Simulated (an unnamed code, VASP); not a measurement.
**One calculation of Si107C111, two programs**

```
CELL_PARAMETERS angstrom
13.06899 0.00000 0.00000
0.00000 13.06899 0.00000
0.00000 0.00000 13.06899
ATOMIC_POSITIONS crystal
C 0.00000 0.00000 0.00000
C 0.08418 0.11497 0.08418
C 0.08306 0.08313 0.41600
C 0.08145 0.08352 0.75353
C 0.08417 0.41815 0.08417
C 0.08386 0.41716 0.41880
C 0.08414 0.41870 0.74746
C 0.08616 0.74134 0.08616
C 0.08357 0.75064 0.41644
C 0.08378 0.74401 0.74527
C 0.41600 0.08313 0.08306
C 0.41599 0.08292 0.41599
C 0.41583 0.08269 0.75071
C 0.41880 0.41716 0.08386
C 0.41699 0.41636 0.41699
C 0.41712 0.41635 0.74923
C 0.41644 0.75064 0.08357
C 0.41677 0.75082 0.41677
C 0.41704 0.75062 0.74961
C 0.75353 0.08352 0.08145
C 0.75071 0.08269 0.41583
C 0.75346 0.08463 0.75346
C 0.74746 0.41870 0.08414
C 0.74923 0.41635 0.41712
C 0.74852 0.41711 0.74852
C 0.74527 0.74401 0.08378
C 0.74961 0.75062 0.41704
C 0.74979 0.74956 0.74979
C 0.08378 0.25599 0.25473
C 0.08357 0.24936 0.58356
C 0.08616 0.25866 0.91384
C 0.08414 0.58130 0.25254
C 0.08386 0.58284 0.58120
C 0.08417 0.58185 0.91583
C 0.08145 0.91648 0.24647
C 0.08306 0.91687 0.58400
C 0.08418 0.88503 0.91582
C 0.41704 0.24938 0.25039
C 0.41677 0.24918 0.58323
C 0.41644 0.24936 0.91643
C 0.41712 0.58365 0.25077
C 0.41699 0.58364 0.58301
C 0.41880 0.58284 0.91614
C 0.41583 0.91731 0.24929
C 0.41599 0.91708 0.58401
C 0.41600 0.91687 0.91694
C 0.74979 0.25044 0.25021
C 0.74961 0.24938 0.58296
C 0.74527 0.25599 0.91622
C 0.74852 0.58289 0.25148
C 0.74923 0.58365 0.58288
C 0.74746 0.58130 0.91586
C 0.75346 0.91537 0.24654
C 0.75071 0.91731 0.58417
C 0.75353 0.91648 0.91855
C 0.24654 0.08463 0.24654
C 0.24929 0.08269 0.58417
C 0.24647 0.08352 0.91855
C 0.25148 0.41711 0.25148
C 0.25077 0.41635 0.58288
C 0.25254 0.41870 0.91586
C 0.25021 0.74956 0.25021
C 0.25039 0.75062 0.58296
C 0.25473 0.74401 0.91622
C 0.58417 0.08269 0.24929
C 0.58401 0.08292 0.58401
C 0.58400 0.08313 0.91694
C 0.58288 0.41635 0.25077
C 0.58301 0.41636 0.58301
C 0.58120 0.41716 0.91614
C 0.58296 0.75062 0.25039
C 0.58323 0.75082 0.58323
C 0.58356 0.75064 0.91643
C 0.91855 0.08352 0.24647
C 0.91694 0.08313 0.58400
C 0.91582 0.11497 0.91582
C 0.91586 0.41870 0.25254
C 0.91614 0.41716 0.58120
C 0.91583 0.41815 0.91583
C 0.91622 0.74401 0.25473
C 0.91643 0.75064 0.58356
C 0.91384 0.74134 0.91384
C 0.25473 0.25599 0.08378
C 0.25039 0.24938 0.41704
C 0.25021 0.25044 0.74979
C 0.25254 0.58130 0.08414
C 0.25077 0.58365 0.41712
C 0.25148 0.58289 0.74852
C 0.24647 0.91648 0.08145
C 0.24929 0.91731 0.41583
C 0.24654 0.91537 0.75346
C 0.58356 0.24936 0.08357
C 0.58323 0.24918 0.41677
C 0.58296 0.24938 0.74961
C 0.58120 0.58284 0.08386
C 0.58301 0.58364 0.41699
C 0.58288 0.58365 0.74923
C 0.58400 0.91687 0.08306
C 0.58401 0.91708 0.41599
C 0.58417 0.91731 0.75071
C 0.91384 0.25866 0.08616
C 0.91643 0.24936 0.41644
C 0.91622 0.25599 0.74527
C 0.91583 0.58185 0.08417
C 0.91614 0.58284 0.41880
C 0.91586 0.58130 0.74746
C 0.91582 0.88503 0.08418
C 0.91694 0.91687 0.41600
C 0.91855 0.91648 0.75353
C 0.00000 0.09445 0.00000
C 0.00000 0.90555 0.00000
Si 0.00000 0.00000 0.33178
Si 0.00000 0.00000 0.66822
Si 0.00000 0.33740 0.00000
Si 0.99967 0.33612 0.33639
Si 0.00033 0.33612 0.66361
Si 0.00000 0.66260 0.00000
Si 0.00033 0.66388 0.33639
Si 0.99967 0.66388 0.66361
Si 0.33178 0.00000 0.00000
Si 0.33145 0.00084 0.33145
Si 0.33145 0.99916 0.66855
Si 0.33639 0.33612 0.99967
Si 0.33396 0.33276 0.33396
Si 0.33386 0.33305 0.66614
Si 0.33639 0.66388 0.00033
Si 0.33386 0.66695 0.33386
Si 0.33396 0.66724 0.66604
Si 0.66822 0.00000 0.00000
Si 0.66855 0.99916 0.33145
Si 0.66855 0.00084 0.66855
Si 0.66361 0.33612 0.00033
Si 0.66614 0.33305 0.33386
Si 0.66604 0.33276 0.66604
Si 0.66361 0.66388 0.99967
Si 0.66604 0.66724 0.33396
Si 0.66614 0.66695 0.66614
Si 0.99768 0.17927 0.17214
Si 0.00000 0.16629 0.50000
Si 0.00232 0.17927 0.82786
Si 0.00000 0.50000 0.16832
Si 0.00000 0.50000 0.50000
Si 0.00000 0.50000 0.83168
Si 0.00232 0.82073 0.17214
Si 0.00000 0.83371 0.50000
Si 0.99768 0.82073 0.82786
Si 0.33337 0.16783 0.16586
Si 0.33315 0.16598 0.50033
Si 0.33200 0.16602 0.83344
Si 0.33517 0.49918 0.16765
Si 0.33390 0.50000 0.50000
Si 0.33517 0.50082 0.83235
Si 0.33200 0.83398 0.16656
Si 0.33315 0.83402 0.49967
Si 0.33337 0.83217 0.83414
Si 0.66800 0.16602 0.16656
Si 0.66685 0.16598 0.49967
Si 0.66663 0.16783 0.83414
Si 0.66483 0.50082 0.16765
Si 0.66610 0.50000 0.50000
Si 0.66483 0.49918 0.83235
Si 0.66663 0.83217 0.16586
Si 0.66685 0.83402 0.50033
Si 0.66800 0.83398 0.83344
Si 0.16037 0.00344 0.16037
Si 0.16607 0.00000 0.50000
Si 0.16037 0.99656 0.83963
Si 0.16787 0.33563 0.16787
Si 0.16722 0.33274 0.50047
Si 0.16897 0.33807 0.83103
Si 0.16897 0.66193 0.16897
Si 0.16722 0.66726 0.49953
Si 0.16787 0.66437 0.83213
Si 0.50000 0.00000 0.16607
Si 0.50000 0.00000 0.50000
Si 0.50000 0.00000 0.83393
Si 0.50047 0.33274 0.16722
Si 0.50000 0.33270 0.50000
Si 0.49953 0.33274 0.83278
Si 0.49953 0.66726 0.16722
Si 0.50000 0.66730 0.50000
Si 0.50047 0.66726 0.83278
Si 0.83963 0.99656 0.16037
Si 0.83393 0.00000 0.50000
Si 0.83963 0.00344 0.83963
Si 0.83103 0.33807 0.16897
Si 0.83278 0.33274 0.49953
Si 0.83213 0.33563 0.83213
Si 0.83213 0.66437 0.16787
Si 0.83278 0.66726 0.50047
Si 0.83103 0.66193 0.83103
Si 0.17214 0.17927 0.99768
Si 0.16586 0.16783 0.33337
Si 0.16656 0.16602 0.66800
Si 0.16832 0.50000 0.00000
Si 0.16765 0.49918 0.33517
Si 0.16765 0.50082 0.66483
Si 0.17214 0.82073 0.00232
Si 0.16656 0.83398 0.33200
Si 0.16586 0.83217 0.66663
Si 0.50000 0.16629 0.00000
Si 0.50033 0.16598 0.33315
Si 0.49967 0.16598 0.66685
Si 0.50000 0.50000 0.00000
Si 0.50000 0.50000 0.33390
Si 0.50000 0.50000 0.66610
Si 0.50000 0.83371 0.00000
Si 0.49967 0.83402 0.33315
Si 0.50033 0.83402 0.66685
Si 0.82786 0.17927 0.00232
Si 0.83344 0.16602 0.33200
Si 0.83414 0.16783 0.66663
Si 0.83168 0.50000 0.00000
Si 0.83235 0.50082 0.33517
Si 0.83235 0.49918 0.66483
Si 0.82786 0.82073 0.99768
Si 0.83414 0.83217 0.33337
Si 0.83344 0.83398 0.66800
```

Alike in both runs: functional r2SCAN; k mesh 1 × 1 × 1; no spin polarisation.

The unnamed code relaxed the structure, and its values are those at the end. VASP's run is a single point on that final structure, the one shown.

|  | VASP | unnamed code |
| --- | --- | --- |
| version | VASP 6.6.1 | unnamed code |
| potentials or method | VASP PAW PBE potentials, release 64 (C, Si) | scalar-relativistic, plane waves, PAW |
| plane-wave cutoff (eV) | 520 | 500 |
| occupations | gaussian, width 0.01 eV | fixed |
| valence electrons in the cell | 872 | 872 |

VASP gave:

```
gap on the k mesh at the Fermi level (eV) : 1.65
rms of the force components (eV/Å)        : 0.007
```

Q: Estimate the unnamed code's values.

A: gap on the k mesh at the Fermi level (eV): 1.64; rms of the force components (eV/Å): 0.001.

VASP's potentials were made for PBE, not for r2SCAN.

The k mesh is coarse, so the values compare programs but aren't converged.

Cost of the runs:

|  | unnamed code | VASP |
| --- | --- | --- |
| wall time | 7.9 min | not given |
| run on | 8 threads | 1 MPI rank |
| processor | Intel Xeon Platinum 8259CL (Skylake/Cascade Lake) | Intel Xeon 8481C |
| GPUs | none | 1 NVIDIA H100 GPU |
| launch command | `dft run input.yaml --threads 8 --pin off --max-ram 20480MiB --backend cpu --events-out ev --progress --plain --runs-dir out` | `mpirun -np 1 vasp_gam > vasp.out` |

Each run was timed once on a shared host, so it is rough. The unnamed code's time covers its whole relaxation, of 8 steps. The unnamed code was a development build.
